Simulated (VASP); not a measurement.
# HW4S8 (a cell with a defect) in VASP: relaxation of the atoms with PBE

Aim: the relaxation of the atoms of HW4S8 (a cell with a defect) with PBE.

Everything below comes from runs of VASP 6.6.1. Logs are shortened: lines on timing, memory, paths and dates and some standing lists are left out, and cuts for length are marked.

**1. The cell of the first run**

The cell holds a defect, 13 atoms: a = 6.375 Å, b = 6.375 Å, c = 8.332 Å, α = 67.50°, β = 67.50°, γ = 60.00°.

**2. Relaxation of the atoms, PBE (with an interstitial atom)**

INCAR reads:

```
SYSTEM = HW4S8
  PREC = Accurate
  ENCUT = 520
  EDIFF = 1E-6
  ISMEAR = 0
  SIGMA = 0.02
  LREAL = .FALSE.
  LASPH = .TRUE.
  NELM = 80
  ALGO = Normal
  ISIF = 2
  LWAVE = .FALSE.
  LCHARG = .FALSE.
  GGA = PE
  IBRION = 2
  NSW = 80
  EDIFFG = -0.02
  NELECT = 106.0
  KPAR = 4
```

KPOINTS reads:

```
regular mesh
0
G
  3 3 3
  0 0 0
```

POSCAR reads:

```
HW4S8
1.0
    3.1877473260     -5.5213403304      0.0000000000
   -3.1877473260     -5.5213403304      0.0000000000
    0.0000000000     -3.6808935536     -7.4744493696
W S H
4 8 1
Direct
    0.5006774491      0.5006774491      0.9979676527
    0.0006774491      0.5006774491      0.9979676527
    0.5006774491      0.0006774491      0.9979676527
    0.0006774491      0.0006774491      0.9979676527
    0.9040742703      0.9040742703      0.7877771891
    0.4040742703      0.9040742703      0.7877771891
    0.9040742703      0.4040742703      0.7877771891
    0.4040742703      0.4040742703      0.7877771891
    0.7639482806      0.7639482806      0.2081551582
    0.2639482806      0.7639482806      0.2081551582
    0.7639482806      0.2639482806      0.2081551582
    0.2639482806      0.2639482806      0.2081551582
    0.2100746094      0.2228536859      0.5241724910
```

Potentials or basis: VASP PAW PBE potentials, release 64 (W_sv, S, H).

The run is started by

```console
> cat potpaw_PBE.64/W_sv/POTCAR potpaw_PBE.64/S/POTCAR potpaw_PBE.64/H/POTCAR > POTCAR
> mpirun -np 4 vasp_std > vasp.out
```

OUTCAR:

```text
SYSTEM = HW4S8
   PREC = Accurate
   ENCUT = 520
   EDIFF = 1E-6
   ISMEAR = 0
   LREAL = .FALSE.
   LASPH = .TRUE.
   NELM = 80
   ISIF = 2
   GGA = PE
   IBRION = 2
   NSW = 80
   EDIFFG = -0.02
   NELECT = 106.0

 ion  position               nearest neighbor table
   1  0.501  0.501  0.998-  10 2.42  11 2.42  12 2.42   7 2.42   6 2.42   8 2.42   4 3.19   4 3.19
                             3 3.19   2 3.19   2 3.19   3 3.19
   2  0.001  0.501  0.998-   9 2.42  12 2.42  11 2.42   8 2.42   5 2.42   7 2.42   3 3.19   3 3.19
                             1 3.19   4 3.19   1 3.19   4 3.19
   3  0.501  0.001  0.998-   9 2.42  12 2.42  10 2.42   8 2.42   5 2.42   6 2.42   2 3.19   2 3.19
                             1 3.19   1 3.19   4 3.19   4 3.19
   4  0.001  0.001  0.998-  10 2.42  11 2.42   9 2.42   7 2.42   6 2.42   5 2.42   1 3.19   1 3.19
                             2 3.19   2 3.19   3 3.19   3 3.19
   5  0.904  0.904  0.788-   2 2.42   3 2.42   4 2.42
   6  0.404  0.904  0.788-   1 2.42   4 2.42   3 2.42
   7  0.904  0.404  0.788-   1 2.42   4 2.42   2 2.42
   8  0.404  0.404  0.788-   2 2.42   3 2.42   1 2.42
   9  0.764  0.764  0.208-   2 2.42   3 2.42   4 2.42
  10  0.264  0.764  0.208-   1 2.42   4 2.42   3 2.42
  11  0.764  0.264  0.208-   1 2.42   4 2.42   2 2.42
  12  0.264  0.264  0.208-   2 2.42   3 2.42   1 2.42
  13  0.210  0.223  0.524-

  LATTYP: Found a trigonal (rhomboedric) cell.
 ALAT       =     8.3316487403
 COS(alpha) =     0.7072237310

  Lattice vectors:

 A1 = (  -3.1877473260,   1.8404467768,  -7.4744493696)
 A2 = (   3.1877473260,   1.8404467768,  -7.4744493696)
 A3 = (   0.0000000000,  -3.6808935536,  -7.4744493696)

Analysis of symmetry for initial positions (statically):
=====================================================================
 Subroutine PRICEL returns:
 Original cell was already a primitive cell.

 Routine SETGRP: Setting up the symmetry group for a
 trigonal (rhombohedral) supercell.

 Subroutine GETGRP returns: Found  1 space group operations
 (whereof  1 operations were pure point group operations)
 out of a pool of 12 trial point group operations.

The static configuration has the point symmetry C_1 .

Analysis of symmetry for dynamics (positions and initial velocities):
=====================================================================
 Subroutine PRICEL returns:
 Original cell was already a primitive cell.

 Routine SETGRP: Setting up the symmetry group for a
 trigonal (rhombohedral) supercell.

 Subroutine GETGRP returns: Found  1 space group operations
 (whereof  1 operations were pure point group operations)
 out of a pool of 12 trial point group operations.

The dynamic configuration has the point symmetry C_1 .

 Subroutine INISYM returns: Found  1 space group operations
 (whereof  1 operations are pure point group operations),
 and found     1 'primitive' translations

----------------------------------------------------------------------------------------

                                     Primitive cell

  volume of cell :     263.1102

  direct lattice vectors                    reciprocal lattice vectors
     3.187747326 -5.521340330  0.000000000     0.156850575 -0.090557722  0.044596373
    -3.187747326 -5.521340330  0.000000000    -0.156850575 -0.090557722  0.044596373
     0.000000000 -3.680893554 -7.474449370     0.000000000  0.000000000 -0.133789120

  length of vectors
     6.375494652  6.375494652  8.331648740     0.186525173  0.186525173  0.133789120

  position of ions in fractional coordinates (direct lattice)
     0.500677449  0.500677449  0.997967653
     0.000677449  0.500677449  0.997967653
     0.500677449  0.000677449  0.997967653
     0.000677449  0.000677449  0.997967653
     0.904074270  0.904074270  0.787777189
     0.404074270  0.904074270  0.787777189
     0.904074270  0.404074270  0.787777189
     0.404074270  0.404074270  0.787777189
     0.763948281  0.763948281  0.208155158
     0.263948281  0.763948281  0.208155158
     0.763948281  0.263948281  0.208155158
     0.263948281  0.263948281  0.208155158
     0.210074609  0.222853686  0.524172491

  ion indices of the primitive-cell ions
   primitive index   ion index
                 1           1
                 2           2
                 3           3
                 4           4
                 5           5
                 6           6
                 7           7
                 8           8
                 9           9
                10          10
                11          11
                12          12
                13          13

----------------------------------------------------------------------------------------

 KPOINTS: regular mesh

Automatic generation of k-mesh.
 Grid dimensions read from file:
 generate k-points for:    3    3    3

 Generating k-lattice:

  Cartesian coordinates                     Fractional coordinates (reciprocal lattice)
     0.052283525 -0.030185907  0.014865458     0.333333333  0.000000000  0.000000000
    -0.052283525 -0.030185907  0.014865458     0.000000000  0.333333333  0.000000000
     0.000000000  0.000000000 -0.044596373     0.000000000  0.000000000  0.333333333

  Length of vectors
     0.062175058  0.062175058  0.044596373

  Shift w.r.t. Gamma in fractional coordinates (k-lattice)
     0.000000000  0.000000000  0.000000000

 Subroutine IBZKPT returns following result:
 ===========================================

 Found     14 irreducible k-points:

 Following reciprocal coordinates:
            Coordinates               Weight
  0.000000  0.000000  0.000000      1.000000
  0.333333 -0.000000  0.000000      2.000000
 -0.000000  0.333333  0.000000      2.000000
 -0.333333 -0.333333 -0.333333      2.000000
  0.333333  0.333333  0.000000      2.000000
 -0.000000  0.333333  0.333333      2.000000
 -0.333333  0.000000 -0.333333      2.000000
 -0.333333  0.333333  0.000000      2.000000
 -0.333333  0.333333  0.333333      2.000000
 -0.333333  0.333333 -0.333333      2.000000
  0.000000  0.000000  0.333333      2.000000
 -0.333333  0.000000  0.333333      2.000000
  0.000000 -0.333333  0.333333      2.000000
  0.333333  0.333333 -0.333333      2.000000
   k-points           NKPTS =     14   k-points in BZ     NKDIM =     14   number of bands    NBANDS=     63
   number of dos      NEDOS =    301   number of ions     NIONS =     13
   total plane-waves  NPLWV = 147456
   dimension x,y,z NGX =    48 NGY =   48 NGZ =   64
   dimension x,y,z NGXF=    96 NGYF=   96 NGZF=  128
   ions per type =               4   8   1
   NGX,Y,Z   is equivalent  to a cutoff of  12.52, 12.52, 12.77 a.u.
   NGXF,Y,Z  is equivalent  to a cutoff of  25.03, 25.03, 25.54 a.u.
 SYSTEM =  HW4S8
   PREC   = accura    normal or accurate (medium, high low for compatibility)
   ISTART =      0    job   : 0-new  1-cont  2-samecut
   ICHARG =      2    charge: 1-file 2-atom 10-const
   ISPIN  =      1    spin polarized calculation?
   LNONCOLLINEAR =      F non collinear calculations
   LSORBIT =      F    spin-orbit coupling
   LASPH  =      T    aspherical Exc in radial PAW
   ENCUT  =  520.0 eV  38.22 Ry    6.18 a.u.  11.85 11.85 15.49*2*pi/ulx,y,z
   NELM   =     80;   NELMIN=  2; NELMDL= -5     # of ELM steps
   EDIFF  = 0.1E-05   stopping-criterion for ELM
   LREAL  =      F    real-space projection
   EDIFFG = -.2E-01   stopping-criterion for IOM
   NSW    =     80    number of steps for IOM
   IBRION =      2    ionic relax: 0-MD 1-quasi-New 2-CG
   NFREE  =      1    steps in history (QN), initial steepest desc. (CG)
   ISIF   =      2    stress and relaxation
   ISYM   =      2    0-nonsym 1-usesym 2-fastsym
   POTIM  = 0.5000    time-step for ionic-motion
   TEBEG  =    0.0;   TEEND  =   0.0 temperature during run
   PSTRESS=    0.0 pullay stress
   NELECT =     106.0000    total number of electrons
   NUPDOWN=      -1.0000    fix difference up-down
   EMIN   =  10.00;   EMAX   =-10.00  energy-range for DOS
   EFERMI =   0.00;   METHOD = LEGACY
   ISMEAR =     0;   SIGMA  =   0.02  broadening in eV -4-tet -1-fermi 0-gaus
   EFERMI_NEDOS =   21; number of points for ismear=-14 and -15
   IALGO  =     38    algorithm
   IMIX   =      4    mixing-type and parameters
     AMIX     =   0.40;   BMIX     =  1.00
     AMIX_MAG =   1.60;   BMIX_MAG =  1.00
  volume/ion in A,a.u.               =      20.24       136.58
  Fermi-wavevector in a.u.,A,eV,Ry     =   1.209106  2.284878 19.890853  1.461936
  Thomas-Fermi vector in A             =   2.344693
   LORBIT       =      0    0 simple, 1 ext, 2 COOP (PROOUT), +10 PAW based schemes
   GGA     = PE    functional components
   LHFCALC =     F    Hartree Fock is set to
   AEXX    =    0.0000 exact exchange contribution
   IVDW    =     0    specifies the selected vdW correction
   LEPSILON=     F    determine dielectric tensor
   LRPA    =     F    only Hartree local field effects (RPA)
 conjugate gradient relaxation of ions
 non-spin polarized calculation
 Gauss-broadening in eV      SIGMA  =   0.02
  energy-cutoff  :      520.00
  volume of cell :      263.11
 maximum number of plane-waves:      7114
   NGX = 23   NGY = 23   NGZ = 31

--------------------------------------- Ionic step        1  -------------------------------------------

 number of electron     106.0000001 magnetization

 Free energy of the ion-electron system (eV)
  ---------------------------------------------------
  ext. energy  EPLUGINS =         0.00000000
  ---------------------------------------------------
  free energy    TOTEN  =       -89.79668231 eV

  energy without entropy =      -89.79445256  energy(sigma->0) =      -89.79556743

------------------------ aborting loop because EDIFF is reached ----------------------------------------

  FORCE on cell =-STRESS in cart. coord.  units (eV):
  Direction    XX          YY          ZZ          XY          YZ          ZX
  --------------------------------------------------------------------------------------
  -------------------------------------------------------------------------------------
  Total        9.7759818      9.5455689     12.3221472     -0.0092216      0.2294261      0.0803124
  in kB       59.5296541     58.1265830     75.0342193     -0.0561537      1.3970627      0.4890528
  external PRESSURE =      64.2301521 kB  Pullay stress =       0.0000000 kB
[... 122 lines left out ...]
  FREE ENERGIE OF THE ION-ELECTRON SYSTEM (eV)
  ---------------------------------------------------
  free  energy   TOTEN  =       -89.8269039810 eV

  energy  without entropy=      -89.8264501630  energy(sigma->0) =      -89.82667707

[... ionic steps 4 to 50 ...]

--------------------------------------- Ionic step       51  -------------------------------------------

 number of electron     106.0000003 magnetization

------------------------ aborting loop because EDIFF is reached ----------------------------------------
[... 89 lines left out ...]
--------------------------------------- Ionic step       53  -------------------------------------------

 number of electron     106.0000003 magnetization

 Free energy of the ion-electron system (eV)
  ---------------------------------------------------
  ext. energy  EPLUGINS =         0.00000000
  ---------------------------------------------------
  free energy    TOTEN  =       -90.45081303 eV

  energy without entropy =      -90.45081303  energy(sigma->0) =      -90.45081303

 E-fermi :   6.1903     XC(G=0):  -9.6621

 val. band max:        6.0261325214   @ k =   0.0000   0.0000   0.3333
 cond. band min:       6.3733808584   @ k =  -0.3333   0.3333   0.3333
 fundamental gap:      0.3472483370
 Fermi energy:         6.1903243839

 k-point     1 :       0.0000    0.0000    0.0000
  band No.  band energies     occupation
      1     -69.2974      2.00000
      2     -69.2662      2.00000
      3     -69.2584      2.00000
      4     -68.7192      2.00000
      5     -33.7232      2.00000
      6     -33.6255      2.00000
[... 953 lines left out ...]
  FREE ENERGIE OF THE ION-ELECTRON SYSTEM (eV)
  ---------------------------------------------------
  free  energy   TOTEN  =       -90.4508130274 eV

  energy  without entropy=      -90.4508130274  energy(sigma->0) =      -90.45081303

 reached required accuracy - stopping structural energy minimisation
```

It took 1.6 h on 4 MPI ranks of Intel Xeon Platinum 8259CL at 2.50GHz (Skylake/Cascade Lake), shared host; peak memory 0.53 GiB.

Results:

| Property | Result |
| --- | --- |
| Free energy | -90.4508 eV |
| Energy gained by relaxing | 50.3 meV/atom |
| Ionic steps | 53 |
| Largest force after relaxing | 0.016 eV/Å |

Forces on the atoms (eV/Å):
```
W    0.004  0.002 -0.003
W    0.009 -0.001 -0.001
W    0.002  0.000  0.002
W    0.004  0.000  0.000
S    0.001 -0.004  0.001
S   -0.002  0.003  0.008
S   -0.001  0.003 -0.007
S   -0.004  0.006  0.008
S   -0.002  0.003 -0.003
S   -0.008 -0.004  0.003
S    0.006 -0.004  0.002
S    0.003  0.004  0.000
H   -0.011 -0.007 -0.009
```

Step by step:
| step | energy change (eV) | largest force (eV/Å) | pressure (GPa) |
| --- | --- | --- | --- |
| 1 | 0.0000 | 0.7133 | 6.42 |
| 3 | -0.0302 | 0.2506 | 5.59 |
| 5 | -0.0395 | 0.2208 | 4.98 |
| 7 | -0.0464 | 0.2435 | 5.01 |
| 9 | -0.0581 | 0.2484 | 5.27 |
| 11 | -0.0718 | 0.3045 | 5.66 |
| 13 | -0.1245 | 0.3185 | 5.48 |
| 15 | -0.0508 | 1.4930 | 5.26 |
| 17 | -0.1867 | 0.8203 | 5.27 |
| 19 | -0.2084 | 0.7558 | 5.21 |
| 21 | -0.2365 | 0.6111 | 5.16 |
| 23 | -0.3118 | 0.4309 | 5.44 |
| 25 | -0.3589 | 0.3040 | 5.77 |
| 27 | -0.3884 | 0.5058 | 5.40 |
| 29 | -0.4138 | 0.5950 | 5.34 |
| 31 | -0.4880 | 0.7538 | 5.44 |
| 33 | -0.5070 | 0.7275 | 5.80 |
| 35 | -0.5991 | 0.3831 | 6.39 |
| 37 | -0.6303 | 0.1985 | 6.54 |
| 39 | -0.6437 | 0.1427 | 6.36 |
| 41 | -0.6492 | 0.1196 | 6.17 |
| 43 | -0.6504 | 0.1041 | 6.20 |
| 45 | -0.6524 | 0.0634 | 6.28 |
| 47 | -0.6536 | 0.0316 | 6.20 |
| 49 | -0.6539 | 0.0329 | 6.13 |
| 51 | -0.6540 | 0.0224 | 6.14 |
| 53 | -0.6541 | 0.0162 | 6.16 |

Final structure:
```yaml
crystal:
  lattice:
    - [3.18775, -5.52134, 0.00000]
    - [-3.18775, -5.52134, 0.00000]
    - [0.00000, -3.68089, -7.47445]
  atoms:
    - { symbol: W, position: [0.48488, 0.49071, 0.00957] }
    - { symbol: W, position: [0.00001, 0.48903, 0.98359] }
    - { symbol: W, position: [0.49241, 0.99503, 0.99321] }
    - { symbol: W, position: [0.00014, 0.00281, 0.98371] }
    - { symbol: S, position: [0.89806, 0.89920, 0.77909] }
    - { symbol: S, position: [0.41227, 0.88084, 0.78524] }
    - { symbol: S, position: [0.95759, 0.38686, 0.74381] }
    - { symbol: S, position: [0.41226, 0.39743, 0.78521] }
    - { symbol: S, position: [0.76293, 0.75798, 0.19670] }
    - { symbol: S, position: [0.24840, 0.76698, 0.20556] }
    - { symbol: S, position: [0.76239, 0.25610, 0.20100] }
    - { symbol: S, position: [0.24827, 0.25486, 0.20543] }
    - { symbol: H, position: [0.20528, 0.31982, 0.62766] }
```

Levels at points of the mesh, in eV from the Fermi level:
```tsv
k point	band 50	band 51	band 52	band 53	band 54	band 55	band 56	band 57
(0.00, 0.00, 0.00)	-2.33	-2.10	-1.90	-0.16	1.19	1.24	1.28	1.38
```

Caveat: the cell carries a net charge on a neutralising background, which shifts energy and pressure; the cell differs from its parent crystal (with an interstitial atom); the cell is charged against a uniform background, so pressure and absolute levels hang on convention; spin-orbit coupling is left out, which moves the levels of the heavy elements.
